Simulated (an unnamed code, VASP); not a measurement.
**One calculation of NbW2, two programs**

```
CELL_PARAMETERS angstrom
-1.60914 1.60914 4.83978
1.60914 -1.60914 4.83978
1.60914 1.60914 -4.83978
ATOMIC_POSITIONS crystal
Nb 0.00000 0.00000 0.00000
W 0.67001 0.67001 0.00000
W 0.32999 0.32999 0.00000
```

Alike in both runs: functional PBE; k mesh 8 × 8 × 8; occupations gaussian, width 0.1 eV; no spin polarisation.

The unnamed code relaxed the structure, and its values are those at the end. VASP's run is a single point on that final structure, the one shown.

|  | VASP | unnamed code |
| --- | --- | --- |
| version | VASP 6.6.1 | unnamed code |
| potentials or method | VASP PAW PBE potentials, release 64 (Nb_sv, W_sv) | scalar-relativistic, plane waves, PAW |
| plane-wave cutoff (eV) | 520 | 420 |
| valence electrons in the cell | 41 | 41 |

```csv
,VASP,unnamed code,unnamed code less VASP
gap on the k mesh at the Fermi level (eV),none,none,-
pressure (GPa),0.1,0.0,-0.12
rms of the force components (eV/Å),0.003,0.008,+0.0056
```

A gap of «none» marks a metal or a gap that the smearing closes.

Neither program's run includes spin-orbit coupling.

Time and hardware:

|  | unnamed code | VASP |
| --- | --- | --- |
| wall time | 14 s | not given |
| run on | 1 thread | 1 core |
| processor | Intel Xeon 6975P-C (Granite Rapids) | AMD EPYC 9R45 (Zen 5) |
| launch command | `dft run input.yaml --threads 1 --pin off --max-ram 2560MiB --backend cpu --events-out ev --progress --plain --runs-dir out` | `mpirun -np 1 vasp_std > vasp.out` |

Each run was timed once on a shared host, so it is rough. The unnamed code's time covers its whole relaxation, of 7 steps. The unnamed code was a development build. These times show the scale of the cost.
